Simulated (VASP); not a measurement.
A run of VASP 6.6.1 is set up as follows.

File INCAR:

```
PREC = Accurate
ENCUT = 520
EDIFF = 1E-6
ISMEAR = 0
SIGMA = 0.1
LREAL = False
LASPH = True
NELM = 80
ALGO = Normal
ISIF = 2
LWAVE = False
LCHARG = False
GGA = PE
NBANDS = 39
```

File KPOINTS:

```
Automatic mesh
0
Gamma
  4 4 4
```

Contents of POSCAR:

```
ScGa3N2
1.0
    3.9188681984      0.0000000000      0.0000000000
    0.0000000000      3.9188681984      0.0000000000
    0.0000000000      0.0000000000      7.0308175557
Sc Ga N
1 3 2
Direct
    0.5000000000      0.5000000000      0.6115252058
    0.0000000000      0.5000000000      0.2333005845
    0.5000000000      0.0000000000      0.2333005845
    0.0000000000      0.0000000000      0.9502577315
    0.0000000000      0.5000000000      0.5025023568
    0.5000000000      0.0000000000      0.5025023568
```

Potentials or basis: VASP PAW PBE potentials, release 64 (Sc_sv, Ga_d, N).

Run with:

```console
$ cat potpaw_PBE.64/Sc_sv/POTCAR potpaw_PBE.64/Ga_d/POTCAR potpaw_PBE.64/N/POTCAR > POTCAR
$ mpirun -np 1 vasp_std > vasp.out
```

(1) What does it give for the pressure?

(2) Estimate the largest force.

Answers

(1) 0.0 GPa.

(2) 0.107 eV/Å.

Caveat: the k points lie up to 0.40 Å⁻¹ apart, too coarse for converged energies and pressures of a metal.

Cost: the PBE single point behind this (6 atoms in its input) took 49 s of wall time on one MPI rank of Intel Xeon 6975P-C (Granite Rapids). The host was shared with other jobs, which can slow a run.
